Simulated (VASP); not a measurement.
Crystal: RaSi2.

```
Ra Si
1.0
     0.00000    3.67575    3.67575
     3.67575    0.00000    3.67575
     3.67575    3.67575    0.00000
Ra Si
1 2
Direct
  0.00000 0.00000 0.00000
  0.25000 0.25000 0.25000
  0.75000 0.75000 0.75000
```

Base run:

* Program: VASP 6.6.1
* Functional: RPBE
* Potentials or basis: VASP PAW PBE potentials, release 64 (Ra_sv, Si)
* Cutoff: 500 eV
* k mesh: 8 × 8 × 8
* Occupations: gaussian, width 0.05 eV
* Spin: no spin polarisation

Its results: band gap on the k mesh zero (bands 9 and 10 overlap by 0.37 eV); pressure 2.8 GPa.

Task: The run is repeated on the same cell with these changes: functional from RPBE to PBEsol. What comes out?

Result: Band gap on the k mesh zero (bands 9 and 10 overlap by 0.40 eV); pressure 0.0 GPa.

PBEsol binds more tightly than RPBE, so the same cell stands under less pressure.

Caveats: the PAW data sets were made with another functional, which shifts forces and pressure a little; spin-orbit coupling is left out, which moves the levels of the heavy elements.

Wall times with 3 atoms in the input: PBEsol single point, 52 s; RPBE single point, 65 s. They ran on one MPI rank of Intel Xeon 8259CL. Launch command: `mpirun -np 1 vasp_std > vasp.out`. Each time covers all that its run computed. The hosts were shared with other jobs, which can slow a run.
